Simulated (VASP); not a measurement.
ZrVSi, 6 atoms in the cell. The structure is tetragonal, space group P4/nmm (No. 129). The conventional cell has a = 3.716 Å, b = 3.716 Å, c = 7.297 Å, α = 90.00°, β = 90.00°, γ = 90.00°. Zr (site symmetry 4mm) has 5 Si at 2.76 to 2.91 Å and 4 V at 3.21 Å and 8 Zr at 3.34 to 3.72 Å within 3.8 Å. V (site symmetry -4m2) has 4 Si at 2.57 Å and 4 V at 2.63 Å and 4 Zr at 3.21 Å within 3.4 Å. Within 3.4 Å of Si (site symmetry 4mm) lie 4 V at 2.57 Å and 5 Zr at 2.76 to 2.91 Å. 

| Item | Value |
| --- | --- |
| Program | VASP 6.6.1 |
| Task | single point |
| Functional | r2SCAN |
| Potentials or basis | VASP PAW PBE potentials, release 64 (Zr_sv, V_sv, Si) |
| Cutoff | 520 eV |
| k mesh | 10 × 10 × 6 |
| Occupations | gaussian, width 0.1 eV |
| Spin | no spin polarisation |
| Dipole correction | no |
| Further INCAR settings | ALGO = Normal; EDIFF = 1e-06; NBANDS = 38 |

Potentials or basis: VASP PAW PBE potentials, release 64 (Zr_sv, V_sv, Si).

Launch:

```console
$ cat potpaw_PBE.64/Zr_sv/POTCAR potpaw_PBE.64/V_sv/POTCAR potpaw_PBE.64/Si/POTCAR > POTCAR
$ cp INCAR.step1 INCAR
$ mpirun -np 1 vasp_std > vasp.out
$ cp INCAR.step2 INCAR
$ mpirun -np 1 vasp_std > vasp.out
```

Hardware: 1 thread of Intel(R) Xeon(R) 6975P-C (Granite Rapids) (shared host).

How long does it take, and how much memory?

Run time: 7.5 min on 1 thread of Intel(R) Xeon(R) 6975P-C (Granite Rapids) (shared host), peak memory 0.41 GiB. Counts: k points 84.
